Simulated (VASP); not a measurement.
A run of VASP 6.6.1 is set up as follows.

Contents of INCAR:

```
SYSTEM = ScSb2P3
PREC = Accurate
ENCUT = 500
EDIFF = 1E-6
ISMEAR = 0
SIGMA = 0.1
LREAL = .FALSE.
LASPH = .TRUE.
NELM = 120
ALGO = Normal
ISIF = 2
LWAVE = .FALSE.
LCHARG = .TRUE.
GGA = PE
LELF = .TRUE.
LVHAR = .TRUE.
NBANDS = 27
GGA_COMPAT = .FALSE.
```

KPOINTS

```
regular mesh
0
G
  12 12 8
  0 0 0
```

The input POSCAR:

```
ScSb2P3
1.0
    5.3176504382      0.0000000000      0.0000000000
   -2.6588252191      4.6052203679      0.0000000000
    0.0000000000      0.0000000000      5.3076485685
Sc Sb P
1 2 3
Direct
    0.0000000000      0.0000000000      0.0000000000
    0.6666666667      0.3333333333      0.0000000000
    0.3333333333      0.6666666667      0.0000000000
    0.5000000000      0.0000000000      0.5000000000
    0.5000000000      0.5000000000      0.5000000000
    0.0000000000      0.5000000000      0.5000000000
```

Potentials or basis: VASP PAW PBE potentials, release 64 (Sc_sv, Sb, P).

The run is started by

```sh
$ cat potpaw_PBE.64/Sc_sv/POTCAR potpaw_PBE.64/Sb/POTCAR potpaw_PBE.64/P/POTCAR > POTCAR
$ mpirun -np 1 vasp_std > vasp.out
```

(1) What does it give for the band gap on the k mesh?

(2) Estimate the pressure.

Answers

(1) zero (bands 18 and 19 overlap by 1.01 eV).

(2) -0.1 GPa.

Caveat: spin-orbit coupling is left out, which moves the levels of the heavy elements.

Cost: the PBE single point behind this (6 atoms in its input) needed 3.7 min of wall time on one MPI rank of AMD EPYC 9R45 (Zen 5). The host was shared, so the time is rough.
